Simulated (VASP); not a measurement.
# Cu (P6_3/mmc) in VASP: notebook

Runs on Cu. Level: PBEsol. Tasks: single point, relaxation of cell and atoms.

All numbers are computed with VASP 6.6.1; they aren't measurements. Logs are shortened: lines on timing, memory, paths and dates and some standing lists are left out, and cuts for length are marked.

### Step 1. The cell of the first run

Symmetry: P6_3/mmc, No. 194, hexagonal system. The conventional cell has a = 2.523 Å, b = 2.523 Å, c = 4.112 Å, α = 90.00°, β = 90.00°, γ = 120.00°. Cu (site symmetry -6m2) has 12 Cu at 2.52 Å within 3.3 Å.

This isn't the form of Cu at room conditions, which is fcc.

### Step 2. Single point, PBEsol

File INCAR:

```
ALGO = Normal ; EDIFF = 1E-7
ENCUT = 520 ; GGA = PS
ISIF = 2 ; ISMEAR = 0
LASPH = T ; LCHARG = F
LREAL = F ; LWAVE = F
NBANDS = 18 ; NELM = 60
PREC = Accurate ; SIGMA = 0.1
```

File KPOINTS:

```
k-points
0
Gamma
  12 12 4
```

File POSCAR:

```
Cu
1.0
    2.5232603330      0.0000000000      0.0000000000
   -1.2616301665      2.1852075487      0.0000000000
    0.0000000000      0.0000000000      4.1116910677
Cu
2
Direct
    0.3333333333      0.6666666667      0.2500000000
    0.6666666667      0.3333333333      0.7500000000
```

Potentials or basis: VASP PAW PBE potentials, release 64 (Cu).

Run with:

```console
$ cat potpaw_PBE.64/Cu/POTCAR > POTCAR
$ mpirun -np 1 vasp_std > vasp.out
```

OUTCAR:

```text
EDIFF = 1E-7
   ENCUT = 520
   GGA = PS
   ISIF = 2
   ISMEAR = 0
   LASPH = T
   LREAL = F
   NELM = 60
   PREC = Accurate

 ion  position               nearest neighbor table
   1  0.333  0.667  0.250-   2 2.52   2 2.52   2 2.52   2 2.52   2 2.52   2 2.52
   2  0.667  0.333  0.750-   1 2.52   1 2.52   1 2.52   1 2.52   1 2.52   1 2.52

  LATTYP: Found a hexagonal cell.
 ALAT       =     2.5232603330
 C/A-ratio  =     1.6295152006

  Lattice vectors:

 A1 = (   2.5232603330,   0.0000000000,   0.0000000000)
 A2 = (  -1.2616301665,   2.1852075487,   0.0000000000)
 A3 = (   0.0000000000,   0.0000000000,   4.1116910677)

Analysis of symmetry for initial positions (statically):
=====================================================================
 Subroutine PRICEL returns:
 Original cell was already a primitive cell.

 Routine SETGRP: Setting up the symmetry group for a
 hexagonal supercell.

 Subroutine GETGRP returns: Found 24 space group operations
 (whereof 12 operations were pure point group operations)
 out of a pool of 24 trial point group operations.

The static configuration has the point symmetry D_3d.
 The point group associated with its full space group is D_6h.

Analysis of symmetry for dynamics (positions and initial velocities):
=====================================================================
 Subroutine PRICEL returns:
 Original cell was already a primitive cell.

 Routine SETGRP: Setting up the symmetry group for a
 hexagonal supercell.

 Subroutine GETGRP returns: Found 24 space group operations
 (whereof 12 operations were pure point group operations)
 out of a pool of 24 trial point group operations.

The dynamic configuration has the point symmetry D_3d.
 The point group associated with its full space group is D_6h.

 Subroutine INISYM returns: Found 24 space group operations
 (whereof 12 operations are pure point group operations),
 and found     1 'primitive' translations

----------------------------------------------------------------------------------------

                                     Primitive cell

  volume of cell :      22.6712

  direct lattice vectors                    reciprocal lattice vectors
     2.523260333  0.000000000  0.000000000     0.396312654  0.228811218  0.000000000
    -1.261630167  2.185207549  0.000000000     0.000000000  0.457622435  0.000000000
     0.000000000  0.000000000  4.111691068     0.000000000  0.000000000  0.243208934

  length of vectors
     2.523260333  2.523260333  4.111691068     0.457622435  0.457622435  0.243208934

  position of ions in fractional coordinates (direct lattice)
     0.333333333  0.666666667  0.250000000
     0.666666667  0.333333333  0.750000000

  ion indices of the primitive-cell ions
   primitive index   ion index
                 1           1
                 2           2

----------------------------------------------------------------------------------------

 KPOINTS: k-points

Automatic generation of k-mesh.
 Grid dimensions read from file:
 generate k-points for:   12   12    4

 Generating k-lattice:

  Cartesian coordinates                     Fractional coordinates (reciprocal lattice)
     0.033026055  0.019067601  0.000000000     0.083333333  0.000000000  0.000000000
     0.000000000  0.038135203  0.000000000     0.000000000  0.083333333  0.000000000
     0.000000000  0.000000000  0.060802233     0.000000000  0.000000000  0.250000000

  Length of vectors
     0.038135203  0.038135203  0.060802233

  Shift w.r.t. Gamma in fractional coordinates (k-lattice)
     0.000000000  0.000000000  0.000000000

 Subroutine IBZKPT returns following result:
 ===========================================

 Found     57 irreducible k-points:

 Following reciprocal coordinates:
            Coordinates               Weight
  0.000000  0.000000  0.000000      1.000000
  0.083333  0.000000  0.000000      6.000000
  0.166667  0.000000  0.000000      6.000000
  0.250000 -0.000000  0.000000      6.000000
  0.333333  0.000000  0.000000      6.000000
  0.416667  0.000000  0.000000      6.000000
[... 16 lines left out ...]
  0.250000 -0.000000  0.250000     12.000000
  0.333333  0.000000  0.250000     12.000000
 [... further k-points ...]
   k-points           NKPTS =     57   k-points in BZ     NKDIM =     57   number of bands    NBANDS=     18
   number of dos      NEDOS =    301   number of ions     NIONS =      2
   total plane-waves  NPLWV =  12800
   dimension x,y,z NGX =    20 NGY =   20 NGZ =   32
   dimension x,y,z NGXF=    40 NGYF=   40 NGZF=   64
   ions per type =               2
   NGX,Y,Z   is equivalent  to a cutoff of  13.18, 13.18, 12.94 a.u.
   NGXF,Y,Z  is equivalent  to a cutoff of  26.35, 26.35, 25.88 a.u.
 SYSTEM =  unknown system
   PREC   = accura    normal or accurate (medium, high low for compatibility)
   ISTART =      0    job   : 0-new  1-cont  2-samecut
   ICHARG =      2    charge: 1-file 2-atom 10-const
   ISPIN  =      1    spin polarized calculation?
   LNONCOLLINEAR =      F non collinear calculations
   LSORBIT =      F    spin-orbit coupling
   LASPH  =      T    aspherical Exc in radial PAW
   ENCUT  =  520.0 eV  38.22 Ry    6.18 a.u.   4.69  4.69  7.65*2*pi/ulx,y,z
   NELM   =     60;   NELMIN=  2; NELMDL= -5     # of ELM steps
   EDIFF  = 0.1E-06   stopping-criterion for ELM
   LREAL  =      F    real-space projection
   EDIFFG = 0.1E-05   stopping-criterion for IOM
   NSW    =      0    number of steps for IOM
   IBRION =     -1    ionic relax: 0-MD 1-quasi-New 2-CG
   NFREE  =      0    steps in history (QN), initial steepest desc. (CG)
   ISIF   =      2    stress and relaxation
   ISYM   =      2    0-nonsym 1-usesym 2-fastsym
   POTIM  = 0.5000    time-step for ionic-motion
   TEBEG  =    0.0;   TEEND  =   0.0 temperature during run
   PSTRESS=    0.0 pullay stress
   NELECT =      22.0000    total number of electrons
   NUPDOWN=      -1.0000    fix difference up-down
   EMIN   =  10.00;   EMAX   =-10.00  energy-range for DOS
   EFERMI =   0.00;   METHOD = LEGACY
   ISMEAR =     0;   SIGMA  =   0.10  broadening in eV -4-tet -1-fermi 0-gaus
   EFERMI_NEDOS =   21; number of points for ismear=-14 and -15
   IALGO  =     38    algorithm
   IMIX   =      4    mixing-type and parameters
     AMIX     =   0.40;   BMIX     =  1.00
     AMIX_MAG =   1.60;   BMIX_MAG =  1.00
  volume/ion in A,a.u.               =      11.34        76.50
  Fermi-wavevector in a.u.,A,eV,Ry     =   1.620780  3.062829 35.741508  2.626927
  Thomas-Fermi vector in A             =   2.714663
   LORBIT       =      0    0 simple, 1 ext, 2 COOP (PROOUT), +10 PAW based schemes
   GGA     = PS    functional components
   LHFCALC =     F    Hartree Fock is set to
   AEXX    =    0.0000 exact exchange contribution
   IVDW    =     0    specifies the selected vdW correction
   LEPSILON=     F    determine dielectric tensor
   LRPA    =     F    only Hartree local field effects (RPA)
 non-spin polarized calculation
 Gauss-broadening in eV      SIGMA  =   0.10
  energy-cutoff  :      520.00
  volume of cell :       22.67
 maximum number of plane-waves:       628
 NGX is ok and might be reduce to    20
   NGX =  9   NGY =  9   NGZ = 15

 number of electron      21.9999980 magnetization

 Free energy of the ion-electron system (eV)
  ---------------------------------------------------
  ext. energy  EPLUGINS =         0.00000000
  ---------------------------------------------------
  free energy    TOTEN  =        -8.58862179 eV

  energy without entropy =       -8.58034345  energy(sigma->0) =       -8.58448262

 E-fermi :   7.7643     XC(G=0): -13.1503

 val. band max:        7.6966289468   @ k =   0.0833   0.0000   0.0000
 cond. band min:       7.7728114596   @ k =   0.3333   0.1667   0.2500
 fundamental gap:      0.0761825128
 Fermi energy:         7.7642578653

 k-point     1 :       0.0000    0.0000    0.0000
  band No.  band energies     occupation
      1      -1.7897      2.00000
      2       2.5804      2.00000
      3       4.7484      2.00000
      4       4.8120      2.00000
      5       4.8120      2.00000
      6       5.0362      2.00000
[... 10 lines left out ...]
     17      31.8448      0.00000
     18      31.8448      0.00000

 k-point     2 :       0.0833    0.0000    0.0000
  band No.  band energies     occupation
      1      -1.5589      2.00000
      2       2.7137      2.00000
      3       4.6201      2.00000
      4       4.8983      2.00000
      5       4.9146      2.00000
      6       4.9983      2.00000
[... 10 lines left out ...]
     17      32.6104      0.00000
     18      32.9248      0.00000

 k-point     3 :       0.1667    0.0000    0.0000
  band No.  band energies     occupation
      1      -0.8830      2.00000
      2       3.0509      2.00000
      3       4.4208      2.00000
      4       4.5968      2.00000
      5       4.8576      2.00000
      6       5.1382      2.00000
[... 10 lines left out ...]
     17      30.0176      0.00000
     18      31.9284      0.00000

 k-point     4 :       0.2500   -0.0000    0.0000
  band No.  band energies     occupation
      1       0.1755      2.00000
      2       3.3598      2.00000
      3       4.0397      2.00000
      4       4.2801      2.00000
      5       4.7687      2.00000
      6       4.9922      2.00000
[... 375 lines left out ...]
      4       4.4807      2.00000
      5       4.6590      2.00000
      6       4.9778      2.00000
[... 10 lines left out ...]
     17      28.0385      0.00000
     18      29.0445      0.00000

 k-point    23 :       0.2500   -0.0000    0.2500
  band No.  band energies     occupation
      1       0.6718      2.00000
      2       3.1941      2.00000
      3       3.8560      2.00000
      4       4.3562      2.00000
      5       4.5882      2.00000
      6       5.0343      2.00000
[... 10 lines left out ...]
     17      28.0532      0.00000
     18      28.5748      0.00000

 k-point    24 :       0.3333    0.0000    0.2500
  band No.  band energies     occupation
      1       1.7843      2.00000
      2       3.2576      2.00000
      3       3.6906      2.00000
      4       4.2201      2.00000
      5       4.7993      2.00000
      6       5.0006      2.00000
[... 10 lines left out ...]
     17      26.9189      0.00000
     18      28.2925      0.00000

 [... further k-points ...]
[... 5 lines left out ...]
  --------------------------------------------------------------------------------------
  -------------------------------------------------------------------------------------
  Total        0.0595260      0.0595260      0.0598751      0.0000000     -0.0000000      0.0000000
  in kB        4.2067038      4.2067038      4.2313769      0.0000000     -0.0000000      0.0000000
  external PRESSURE =       4.2149281 kB  Pullay stress =       0.0000000 kB

 VOLUME and BASIS-vectors are now :
 -----------------------------------------------------------------------------
  energy-cutoff  :      520.00
  volume of cell :       22.67
      direct lattice vectors                 reciprocal lattice vectors
     2.523260333  0.000000000  0.000000000     0.396312654  0.228811218  0.000000000
    -1.261630167  2.185207549  0.000000000     0.000000000  0.457622435  0.000000000
     0.000000000  0.000000000  4.111691068     0.000000000  0.000000000  0.243208934

 POSITION                                       TOTAL-FORCE (eV/Angst)
 -----------------------------------------------------------------------------------
     -0.00000      1.45681      1.02792         0.000000      0.000000      0.000000
      1.26163      0.72840      3.08377         0.000000     -0.000000     -0.000000
 -----------------------------------------------------------------------------------
    total drift:                               -0.000000      0.000000     -0.000000

  FREE ENERGIE OF THE ION-ELECTRON SYSTEM (eV)
  ---------------------------------------------------
  free  energy   TOTEN  =        -8.5886217858 eV

  energy  without entropy=       -8.5803434476  energy(sigma->0) =       -8.58448262
```

It took 9.1 s on 1 thread of Intel Xeon 6975P-C (Granite Rapids), shared host; peak memory 0.14 GiB.

Results:

```
Free energy            : -8.5886 eV
Pressure               : 0.4 GPa
Band gap on the k mesh : zero (bands 11 and 12 overlap by 6.12 eV)
```

Levels at points of the mesh, in eV from the Fermi level:
```
           k point  band 8  band 9  band 10  band 11  band 12  band 13  band 14  band 15
(0.00, 0.00, 0.00)   -2.44   -2.44    -1.63    -1.63    -0.99     4.12    21.80    22.42
(0.50, 0.00, 0.00)   -1.53   -1.48    -1.43     0.12     1.76     8.07     8.50    11.06
(0.00, 0.00, 0.50)   -3.00   -1.87    -1.87    -1.87    -1.87    12.97    12.97    22.51
(0.50, 0.00, 0.50)   -1.83   -1.47    -1.47     0.57     0.57     5.18     5.18    16.61
```

Caveat: the k points lie up to 0.38 Å⁻¹ apart, too coarse for converged energies and pressures of a metal; the PAW data sets were made with another functional, which shifts forces and pressure a little.

### Step 3. Relaxation of cell and atoms, PBEsol

This run uses another cell than the first one, of 13.79 Å³/atom.

File INCAR:

```
SYSTEM = Cu
ALGO = Normal
EDIFF = 1E-6
EDIFFG = -0.05
ENCUT = 600
GGA = PS
IBRION = 2
ISIF = 3
ISMEAR = 0
LASPH = .True.
LCHARG = .False.
LREAL = .False.
LWAVE = .False.
NELM = 80
NSW = 80
PREC = Accurate
SIGMA = 0.1
```

File KPOINTS:

```
k-points
0
Gamma
  12 12 4
  0 0 0
```

File POSCAR:

```
Cu
1.0
    2.6902152596      0.0000000000      0.0000000000
   -1.3451076298      2.3297947565      0.0000000000
    0.0000000000      0.0000000000      4.4016000673
Cu
2
Direct
    0.3333333333      0.6666666667      0.2500000000
    0.6666666667      0.3333333333      0.7500000000
```

Potentials or basis: VASP PAW PBE potentials, release 64 (Cu).

Run with:

```console
$ cat potpaw_PBE.64/Cu/POTCAR > POTCAR
$ mpirun -np 1 vasp_std > vasp.out
```

Run time: 22 s. Hardware: 1 thread of Intel Xeon 6975P-C (Granite Rapids), shared host; peak memory 0.17 GiB.

The run converged. Its results:

```yaml
Free_energy: -8.5916 eV
Relaxed_volume: 11.36 Å³/atom
Relaxed_cell: a = 2.524 Å, b = 2.524 Å, c = 4.120 Å, α = 90.00°, β = 90.00°, γ = 120.00°
Space_group_after_relaxing_to_0.1_Å: P6_3/mmc (No. 194)
Energy_gained_by_relaxing: 176.8 meV/atom
Ionic_steps: 3
Pressure_after_relaxing: 0.0 GPa
Band_gap_on_the_k_mesh: zero (bands 11 and 12 overlap by 6.12 eV)
```

Stress tensor (GPa, compression positive):
```
 0.09  0.00  0.00
 0.00  0.09  0.00
 0.00  0.00 -0.06
```

The path:
| step | energy change (eV) | largest force (eV/Å) | pressure (GPa) | volume (Å³) |
| --- | --- | --- | --- | --- |
| 1 | 0.0000 | 0.0000 | -19.13 | 27.59 |
| 2 | -0.3172 | 0.0000 | 9.95 | 21.52 |
| 3 | -0.3535 | 0.0000 | 0.04 | 22.73 |

Final structure:
```cif
data_structure
_symmetry_space_group_name_H-M 'P 1'
_symmetry_Int_Tables_number 1
_cell_length_a 2.5239
_cell_length_b 2.5239
_cell_length_c 4.1195
_cell_angle_alpha 90.000
_cell_angle_beta 90.000
_cell_angle_gamma 120.000
_cell_volume 22.73
loop_
_atom_site_label
_atom_site_type_symbol
_atom_site_fract_x
_atom_site_fract_y
_atom_site_fract_z
_atom_site_occupancy
Cu1 Cu 0.33333 0.66667 0.25000 1
Cu2 Cu 0.66667 0.33333 0.75000 1
```

Levels at points of the mesh, in eV from the Fermi level:
```tsv
k point	band 9	band 10	band 11	band 12	band 13	band 14
(0.00, 0.00, 0.00)	-2.43	-1.63	-1.63	-1.00	4.08	21.80
(0.50, 0.00, 0.00)	-1.48	-1.43	0.13	1.76	8.05	8.47
(0.00, 0.00, 0.50)	-1.87	-1.87	-1.87	-1.87	12.90	12.90
(0.50, 0.00, 0.50)	-1.47	-1.47	0.57	0.57	5.17	5.17
```

Caveat: the volume moved by over 15 % at a fixed basis, so the end points are rough; the PAW data sets were made with another functional, which shifts forces and pressure a little.

### Step 4. Single point, PBEsol

File INCAR:

```
PREC = Accurate
ENCUT = 520
EDIFF = 1E-6
ISMEAR = 0
SIGMA = 0.1
LREAL = False
LASPH = True
NELM = 100
ALGO = Normal
ISIF = 2
LWAVE = False
LCHARG = False
GGA = PS
NBANDS = 18
```

File KPOINTS:

```
regular mesh
0
Gamma
  18 18 10
```

File POSCAR:

```
Cu
1.0
    2.5206264673      0.0000000000      0.0000000000
   -1.2603132337      2.1829265542      0.0000000000
    0.0000000000      0.0000000000      4.1171933787
Cu
2
Direct
    0.3333333333      0.6666666667      0.2500000000
    0.6666666667      0.3333333333      0.7500000000
```

Run with:

```console
$ cat potpaw_PBE.64/Cu/POTCAR > POTCAR
$ mpirun -np 1 vasp_std > vasp.out
```

Run time: 26 s. Hardware: 1 thread of Intel Xeon 6975P-C (Granite Rapids), shared host; peak memory 0.19 GiB.

It converged, with:

* Free energy: -8.5967 eV
* Pressure: 0.7 GPa
* Band gap on the k mesh: zero (bands 11 and 12 overlap by 6.13 eV)

Levels at points of the mesh, in eV from the Fermi level:
| k point | band 8 | band 9 | band 10 | band 11 | band 12 | band 13 | band 14 | band 15 |
| --- | --- | --- | --- | --- | --- | --- | --- | --- |
| (0.00, 0.00, 0.00) | -2.50 | -2.50 | -1.70 | -1.70 | -1.10 | 4.02 | 21.75 | 22.40 |
| (0.50, 0.00, 0.00) | -1.60 | -1.55 | -1.50 | 0.05 | 1.69 | 7.98 | 8.40 | 10.98 |
| (0.00, 0.00, 0.50) | -3.07 | -1.94 | -1.94 | -1.94 | -1.94 | 12.83 | 12.83 | 22.46 |
| (0.50, 0.00, 0.50) | -1.90 | -1.54 | -1.54 | 0.49 | 0.49 | 5.11 | 5.11 | 16.56 |

Caveat: the PAW data sets were made with another functional, which shifts forces and pressure a little.

### Step 5. Single point, PBEsol

File INCAR:

```
  ALGO = Fast
  EDIFF = 1E-6
  ENCUT = 520
  GGA = PS
  ISIF = 2
  ISMEAR = 0
  LASPH = True
  LCHARG = False
  LREAL = False
  LWAVE = False
  NBANDS = 42
  NELM = 100
  PREC = Accurate
  SIGMA = 0.1
```

File KPOINTS:

```
k-points
0
Gamma
  8 12 12
```

File POSCAR:

```
Cu
1.0
    0.0000000000      0.0000000000     -4.1347529233
   -3.7723878964     -2.1779891675      0.0000000000
    0.0000000000      4.3559783350      0.0000000000
Cu
6
Direct
    0.7500000000      0.6666666667      0.6666666667
    0.7500000000      0.0000000000      0.3333333333
    0.7500000000      0.3333333333      0.0000000000
    0.2500000000      0.3333333333      0.3333333333
    0.2500000000      0.6666666667      0.0000000000
    0.2500000000      0.0000000000      0.6666666667
```

Run with:

```console
$ cat potpaw_PBE.64/Cu/POTCAR > POTCAR
$ mpirun -np 1 vasp_std > vasp.out
```

Run time: 91 s. Hardware: 1 thread of Intel Xeon 6975P-C (Granite Rapids), shared host; peak memory 0.3 GiB.

The run converged. Its results:

```yaml
Free_energy: -25.8069 eV
Pressure: 0.6 GPa
Band_gap_on_the_k_mesh: zero (bands 33 and 34 overlap by 5.46 eV)
```

Levels at points of the mesh, in eV from the Fermi level:
```csv
k point,band 31,band 32,band 33,band 34,band 35,band 36
"(0.00, 0.00, 0.00)",-1.73,-1.19,3.13,3.13,3.59,3.59
"(0.50, 0.00, 0.00)",-1.70,-1.70,4.19,4.19,4.19,4.19
"(0.00, 0.50, 0.00)",-1.59,-1.52,0.04,1.69,3.66,3.66
"(0.50, 0.50, 0.00)",-1.26,-1.26,-1.26,-1.26,0.46,0.46
```

Caveat: the PAW data sets were made with another functional, which shifts forces and pressure a little.

(Part 1 of 2 ends here.)
